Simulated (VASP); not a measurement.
Input of a VASP 6.6.1 run:

The input INCAR:

```
SYSTEM = KCl
PREC     = Accurate       ! precision mode
ENCUT    = 600            ! plane-wave cutoff, eV
EDIFF    = 1E-8           ! SCF threshold, eV
ISMEAR   = 0              ! smearing method
SIGMA    = 0.01           ! smearing width, eV
LREAL    = .False.        ! projectors in reciprocal space
LASPH    = .True.         ! aspherical terms in the spheres
NELM     = 80             ! most SCF steps
ALGO     = Normal         ! electronic algorithm
ISIF     = 3              ! what is computed and relaxed
LWAVE    = .False.        ! write WAVECAR
LCHARG   = .False.        ! write CHGCAR
GGA      = PS             ! functional
IBRION   = 6              ! ionic algorithm
NFREE    = 2            
POTIM    = 0.015          ! step
NSW      = 1              ! ionic steps
```

File KPOINTS:

```
regular mesh
0
Gamma
  8 8 8
  0 0 0
```

File POSCAR:

```
KCl
1.0
    0.0000000000      3.0703800394      3.0703800394
    3.0703800394      0.0000000000      3.0703800394
    3.0703800394      3.0703800394      0.0000000000
K Cl
1 1
Direct
    0.0000000000      0.0000000000      0.0000000000
    0.5000000000      0.5000000000      0.5000000000
```

Potentials or basis: VASP PAW PBE potentials, release 64 (K_sv, Cl).

Run with:

```console
$ cat potpaw_PBE.64/K_sv/POTCAR potpaw_PBE.64/Cl/POTCAR > POTCAR
$ mpirun -np 1 vasp_std > vasp.out
```

Q: Estimate the elastic constants C11, C12, C44.

A: 57, 8, 6 GPa.

Q: What does it give for the Voigt bulk modulus?

A: 24 GPa.

Q: What does it give for the highest phonon frequency at Γ, LO-TO splitting left out?

A: 157 cm⁻¹.

Clamped-ion elastic tensor (GPa):
```
57  8  8  0  0  0
 8 57  8  0  0  0
 8  8 57  0  0  0
 0  0  0  6  0  0
 0  0  0  0  6  0
 0  0  0  0  0  6
```

Pressure term: the cell is under a pressure of 1.1 GPa, the mean of the first three numbers on the first "in kB" line of OUTCAR. With IBRION = 6, VASP's tables follow a convention in which the nine constants of the upper-left block (C11, C12, …, C33) lack the cell's pressure, while stability, moduli and sound speeds follow from the slopes of stress against strain, which include it. So 1.1 GPa was added to those nine, and the others, such as C44, are unchanged. That makes C11 57 GPa in place of 56, and the Voigt bulk modulus 24 GPa in place of 23.

Caveat: the cell is under stress, which shifts elastic constants; the PAW data sets were made with another functional, which shifts forces and pressure a little.

The PBEsol elastic-constant run behind this (2 atoms in its input) took 6.2 min on one MPI rank of Intel Xeon 6975P-C (Granite Rapids). The host was shared with other jobs, which can slow a run.
